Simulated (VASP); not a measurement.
# Si7AsO15 (a cell with a defect) in VASP: a series of runs

Aim: see how the results for Si7AsO15 (a cell with a defect) move with the level of theory and the settings. Levels: PBE, LDA. Tasks: single point.

Everything below comes from runs of VASP 6.6.1. Logs are shortened: lines on timing, memory, paths and dates and some standing lists are left out, and cuts for length are marked.

## 1. The cell of the first run

The cell holds a defect, 23 atoms: a = 8.726 Å, b = 8.726 Å, c = 7.186 Å, α = 65.69°, β = 65.69°, γ = 48.63°.

## 2. Single point, PBE

INCAR

```
ALGO     = Normal         # electronic algorithm
EDIFF    = 1E-6           # SCF threshold, eV
ENCUT    = 520            # plane-wave cutoff, eV
GGA      = PE             # functional
GGA_COMPAT= F            
ISIF     = 2              # what is computed and relaxed
ISMEAR   = -1             # smearing method
LASPH    = T              # aspherical terms in the spheres
LCHARG   = T              # write CHGCAR
LELF     = T              # ELF
LREAL    = F              # projectors in reciprocal space
LVHAR    = T            
LWAVE    = F              # write WAVECAR
NBANDS   = 78             # bands
NELECT   = 124.0        
NELM     = 120            # most SCF steps
PREC     = Accurate       # precision mode
SIGMA    = 0.01           # smearing width, eV
```

KPOINTS

```
k-points
0
Gamma
  1 1 1
```

POSCAR

```
Si7AsO15
1.0
    0.0000000000      5.0813926894      7.0944098913
    5.0813926894      0.0000000000      7.0944098913
    5.0813926894      5.0813926894      0.0000000000
Si As O
7 1 15
Direct
    0.2503854873      0.2483305288      0.4392290828
    0.7559249751      0.7522161534      0.9522819529
    0.0658965380      0.6852979370      0.1245792157
    0.5627051907      0.1755840924      0.6238110514
    0.4125437868      0.8171911481      0.3732353380
    0.9370939048      0.3428771182      0.8837022416
   -0.0082913910     -0.0034607749      0.3012636138
    0.5134396577      0.4676256529      0.8186512482
    0.0863859206      0.2677195032      0.6633864044
    0.5822465754      0.7465416469      0.1585614258
    0.9665022169      0.8364748192      0.2790007469
    0.4542312637      0.2142096380      0.4431072849
    0.8765049613      0.8067375020      1.0082321514
    0.2087544319      0.8395706536      0.3861416506
    0.6921724640      0.4660358181      0.8950147027
    0.0230646497      0.1378659395      0.0726490007
    0.5207396891      0.6424704444      0.5707867824
    0.3296544653      0.0487824500      0.3676043095
    0.9453211581      0.5152101682      0.9074886947
    0.2655071415      0.6737432174      0.9521481511
    0.7930177765      0.1388849240      0.4649237774
    0.1267800674      0.4556075944      0.2630489439
    0.6529198376      0.9195412260      0.7527728347
```

Potentials or basis: VASP PAW PBE potentials, release 64 (Si, As, O).

Started as:

```
$ cat potpaw_PBE.64/Si/POTCAR potpaw_PBE.64/As/POTCAR potpaw_PBE.64/O/POTCAR > POTCAR
$ mpirun -np 1 vasp_gam > vasp.out
```

OUTCAR:

```text
EDIFF = 1E-6
   ENCUT = 520
   GGA = PE
   ISIF = 2
   ISMEAR = -1
   LASPH = T
   LREAL = F
   NELECT = 124.0
   NELM = 120
   PREC = Accurate

 ion  position               nearest neighbor table
   1  0.250  0.248  0.439-  12 1.61  18 1.62   9 1.64  22 1.64   4 3.10
   2  0.756  0.752  0.952-  23 1.61  13 1.63  10 1.64  19 1.64   6 2.97   3 3.04
   3  0.066  0.685  0.125-  11 1.62  13 1.63  20 1.63  22 1.64   7 3.04   2 3.04
   4  0.563  0.176  0.624-  12 1.71  21 1.73  23 1.74   1 3.10
   5  0.413  0.817  0.373-  14 1.62  18 1.62  10 1.63  17 1.63   7 3.08
   6  0.937  0.343  0.884-  15 1.62  19 1.63   9 1.63  16 1.63   2 2.97
   7  0.992  0.997  0.301-  21 1.62  11 1.63  14 1.63  16 1.64   3 3.04   5 3.08
   8  0.513  0.468  0.819-  17 1.82  15 1.84  20 1.85
   9  0.086  0.268  0.663-   6 1.63   1 1.64
  10  0.582  0.747  0.159-   5 1.63   2 1.64
  11  0.967  0.836  0.279-   3 1.62   7 1.63
  12  0.454  0.214  0.443-   1 1.61   4 1.71
  13  0.877  0.807  0.008-   3 1.63   2 1.63
  14  0.209  0.840  0.386-   5 1.62   7 1.63
  15  0.692  0.466  0.895-   6 1.62   8 1.84
  16  0.023  0.138  0.073-   6 1.63   7 1.64
  17  0.521  0.642  0.571-   5 1.63   8 1.82
  18  0.330  0.049  0.368-   1 1.62   5 1.62
  19  0.945  0.515  0.907-   6 1.63   2 1.64
  20  0.266  0.674  0.952-   3 1.63   8 1.85
  21  0.793  0.139  0.465-   7 1.62   4 1.73
  22  0.127  0.456  0.263-   3 1.64   1 1.64
  23  0.653  0.920  0.753-   2 1.61   4 1.74

  LATTYP: Found a body centered tetragonal cell.
 ALAT       =     7.1861744571
 C/A-ratio  =     1.9744608021

  Lattice vectors:

 A1 = (  -5.0813926894,   0.0000000000,   7.0944098913)
 A2 = (   5.0813926894,   0.0000000000,   7.0944098913)
 A3 = (   0.0000000000,   5.0813926894,  -7.0944098913)

Analysis of symmetry for initial positions (statically):
=====================================================================
 Subroutine PRICEL returns:
 Original cell was already a primitive cell.

 Routine SETGRP: Setting up the symmetry group for a
 body centered tetragonal supercell.

 Subroutine GETGRP returns: Found  1 space group operations
 (whereof  1 operations were pure point group operations)
 out of a pool of 16 trial point group operations.

The static configuration has the point symmetry C_1 .

Analysis of symmetry for dynamics (positions and initial velocities):
=====================================================================
 Subroutine PRICEL returns:
 Original cell was already a primitive cell.

 Routine SETGRP: Setting up the symmetry group for a
 body centered tetragonal supercell.

 Subroutine GETGRP returns: Found  1 space group operations
 (whereof  1 operations were pure point group operations)
 out of a pool of 16 trial point group operations.

The dynamic configuration has the point symmetry C_1 .

 Subroutine INISYM returns: Found  1 space group operations
 (whereof  1 operations are pure point group operations),
 and found     1 'primitive' translations

----------------------------------------------------------------------------------------

                                     Primitive cell

  volume of cell :     366.3632

  direct lattice vectors                    reciprocal lattice vectors
     0.000000000  5.081392689  7.094409891    -0.098398221  0.098398221  0.070478025
     5.081392689  0.000000000  7.094409891     0.098398221 -0.098398221  0.070478025
     5.081392689  5.081392689  0.000000000     0.098398221  0.098398221 -0.070478025

  length of vectors
     8.726465686  8.726465686  7.186174457     0.155985806  0.155985806  0.155985806

  position of ions in fractional coordinates (direct lattice)
     0.250385487  0.248330529  0.439229083
     0.755924975  0.752216153  0.952281953
     0.065896538  0.685297937  0.124579216
     0.562705191  0.175584092  0.623811051
     0.412543787  0.817191148  0.373235338
     0.937093905  0.342877118  0.883702242
[... 15 lines left out ...]
     0.126780067  0.455607594  0.263048944
     0.652919838  0.919541226  0.752772835

  ion indices of the primitive-cell ions
   primitive index   ion index
                 1           1
                 2           2
                 3           3
                 4           4
                 5           5
                 6           6
[... 15 lines left out ...]
                22          22
                23          23

----------------------------------------------------------------------------------------

 KPOINTS: k-points

Automatic generation of k-mesh.
 Grid dimensions read from file:
 generate k-points for:    1    1    1

 Generating k-lattice:

  Cartesian coordinates                     Fractional coordinates (reciprocal lattice)
    -0.098398221  0.098398221  0.070478025     1.000000000  0.000000000  0.000000000
     0.098398221 -0.098398221  0.070478025     0.000000000  1.000000000  0.000000000
     0.098398221  0.098398221 -0.070478025    -0.000000000 -0.000000000  1.000000000

  Length of vectors
     0.155985806  0.155985806  0.155985806

  Shift w.r.t. Gamma in fractional coordinates (k-lattice)
     0.000000000  0.000000000  0.000000000

 Subroutine IBZKPT returns following result:
 ===========================================

 Found      1 irreducible k-points:

 Following reciprocal coordinates:
            Coordinates               Weight
  0.000000  0.000000  0.000000      1.000000
   k-points           NKPTS =      1   k-points in BZ     NKDIM =      1   number of bands    NBANDS=     78
   number of dos      NEDOS =    301   number of ions     NIONS =     23
   total plane-waves  NPLWV = 264600
   dimension x,y,z NGX =    70 NGY =   70 NGZ =   54
   dimension x,y,z NGXF=   140 NGYF=  140 NGZF=  108
   ions per type =               7   1  15
   NGX,Y,Z   is equivalent  to a cutoff of  13.34, 13.34, 12.49 a.u.
   NGXF,Y,Z  is equivalent  to a cutoff of  26.67, 26.67, 24.98 a.u.
 SYSTEM =  unknown system
   PREC   = accura    normal or accurate (medium, high low for compatibility)
   ISTART =      0    job   : 0-new  1-cont  2-samecut
   ICHARG =      2    charge: 1-file 2-atom 10-const
   ISPIN  =      1    spin polarized calculation?
   LNONCOLLINEAR =      F non collinear calculations
   LSORBIT =      F    spin-orbit coupling
   LASPH  =      T    aspherical Exc in radial PAW
   ENCUT  =  520.0 eV  38.22 Ry    6.18 a.u.  16.23 16.23 13.36*2*pi/ulx,y,z
   NELM   =    120;   NELMIN=  2; NELMDL= -5     # of ELM steps
   EDIFF  = 0.1E-05   stopping-criterion for ELM
   LREAL  =      F    real-space projection
[... 7 lines left out ...]
   TEBEG  =    0.0;   TEEND  =   0.0 temperature during run
   PSTRESS=    0.0 pullay stress
   NELECT =     124.0000    total number of electrons
   NUPDOWN=      -1.0000    fix difference up-down
   EMIN   =  10.00;   EMAX   =-10.00  energy-range for DOS
   EFERMI =   0.00;   METHOD = LEGACY
   ISMEAR =    -1;   SIGMA  =   0.01  broadening in eV -4-tet -1-fermi 0-gaus
   EFERMI_NEDOS =   21; number of points for ismear=-14 and -15
   IALGO  =     38    algorithm
   IMIX   =      4    mixing-type and parameters
     AMIX     =   0.40;   BMIX     =  1.00
     AMIX_MAG =   1.60;   BMIX_MAG =  1.00
  volume/ion in A,a.u.               =      15.93       107.49
  Fermi-wavevector in a.u.,A,eV,Ry     =   1.140893  2.155975 17.709835  1.301636
  Thomas-Fermi vector in A             =   2.277594
   LORBIT       =      0    0 simple, 1 ext, 2 COOP (PROOUT), +10 PAW based schemes
   GGA     = PE    functional components
   LHFCALC =     F    Hartree Fock is set to
   AEXX    =    0.0000 exact exchange contribution
   IVDW    =     0    specifies the selected vdW correction
   LEPSILON=     F    determine dielectric tensor
   LRPA    =     F    only Hartree local field effects (RPA)
 non-spin polarized calculation
  energy-cutoff  :      520.00
  volume of cell :      366.36
 maximum number of plane-waves:      4932
 NGX is ok and might be reduce to    70

 number of electron     124.0000002 magnetization

 Free energy of the ion-electron system (eV)
  ---------------------------------------------------
  ext. energy  EPLUGINS =         0.00000000
  ---------------------------------------------------
  free energy    TOTEN  =      -171.04964178 eV

  energy without entropy =     -171.04964178  energy(sigma->0) =     -171.04964178

 E-fermi :   2.9514     XC(G=0):  -8.1861

 val. band max:        2.7131263748   @ k =   0.0000   0.0000   0.0000
 cond. band min:       5.1621060084   @ k =   0.0000   0.0000   0.0000
 fundamental gap:      2.4489796336
 Fermi energy:         2.9513785726

 k-point     1 :       0.0000    0.0000    0.0000
  band No.  band energies     occupation
      1     -19.6069      2.00000
      2     -18.8369      2.00000
      3     -18.8230      2.00000
      4     -18.7840      2.00000
      5     -18.7267      2.00000
      6     -18.4285      2.00000
[... 66 lines left out ...]
     73       8.8854      0.00000
     74       8.9454      0.00000
 [bands above 74 left out]

------------------------ aborting loop because EDIFF is reached ----------------------------------------

  FORCE on cell =-STRESS in cart. coord.  units (eV):
  Direction    XX          YY          ZZ          XY          YZ          ZX
  --------------------------------------------------------------------------------------
  -------------------------------------------------------------------------------------
  Total        9.1689747      6.3105449      9.3824932      3.1685842      6.2878275      5.4894506
  in kB       40.0977098     27.5972403     41.0314676     13.8568348     27.4978927     24.0064350
  external PRESSURE =      36.2421392 kB  Pullay stress =       0.0000000 kB

 VOLUME and BASIS-vectors are now :
 -----------------------------------------------------------------------------
  energy-cutoff  :      520.00
  volume of cell :      366.36
      direct lattice vectors                 reciprocal lattice vectors
     0.000000000  5.081392689  7.094409891    -0.098398221  0.098398221  0.070478025
     5.081392689  0.000000000  7.094409891     0.098398221 -0.098398221  0.070478025
     5.081392689  5.081392689  0.000000000     0.098398221  0.098398221 -0.070478025

 POSITION                                       TOTAL-FORCE (eV/Angst)
 -----------------------------------------------------------------------------------
      3.49376      3.50420      3.53810        -0.036054     -0.000002     -0.013175
      8.66122      8.68007     10.69937         0.034793     -0.037771      0.042021
      4.11530      0.96788      5.32928         0.011147     -0.014261     -0.012988
      4.06204      6.02915      5.23773         0.078700     -0.018223     -0.042867
      6.04902      3.99285      8.72424         0.000895     -0.012618      0.015323
      6.23273      9.25218      9.08064        -0.065961      0.033660     -0.039590
[... 15 lines left out ...]
      3.65178      1.98087      4.13170        -0.002732      0.001035      0.008305
      8.49768      7.14288     11.15568        -0.049991      0.030062     -0.036773
 -----------------------------------------------------------------------------------
    total drift:                                0.000570      0.000555     -0.000172

  FREE ENERGIE OF THE ION-ELECTRON SYSTEM (eV)
  ---------------------------------------------------
  free  energy   TOTEN  =      -171.0496417761 eV

  energy  without entropy=     -171.0496417761  energy(sigma->0) =     -171.04964178
```

Run time: 97 s. Hardware: 1 thread of Intel Xeon 8481C, shared host; peak memory 0.55 GiB.

What came out:

```
Free energy   : -171.0496 eV
Largest force : 0.171 eV/Å
```

Forces in eV/Å, atoms in the order of the input:
```
Si  -0.036  0.000 -0.013
Si   0.035 -0.038  0.042
Si   0.011 -0.014 -0.013
Si   0.079 -0.018 -0.043
Si   0.001 -0.013  0.015
Si  -0.066  0.034 -0.040
Si  -0.013  0.026  0.002
As  -0.035  0.019 -0.005
O    0.041 -0.002  0.002
O   -0.026  0.014 -0.015
O    0.012 -0.013  0.037
O   -0.042 -0.023 -0.067
O   -0.016  0.024  0.021
O    0.017 -0.015 -0.006
O   -0.002  0.158  0.066
O   -0.004 -0.035  0.002
O   -0.053 -0.106  0.088
O    0.005 -0.002 -0.004
O    0.051 -0.037 -0.008
O    0.121 -0.014 -0.053
O   -0.026  0.024  0.022
O   -0.003  0.001  0.008
O   -0.050  0.030 -0.037
```

Caveat: the k points lie up to 0.98 Å⁻¹ apart, too coarse for converged energies, forces and pressures; the cell carries a net charge on a neutralising background, which shifts energy and pressure; the cell is charged against a uniform background, so pressure and absolute levels hang on convention.

(Part 1 of 2 ends here.)
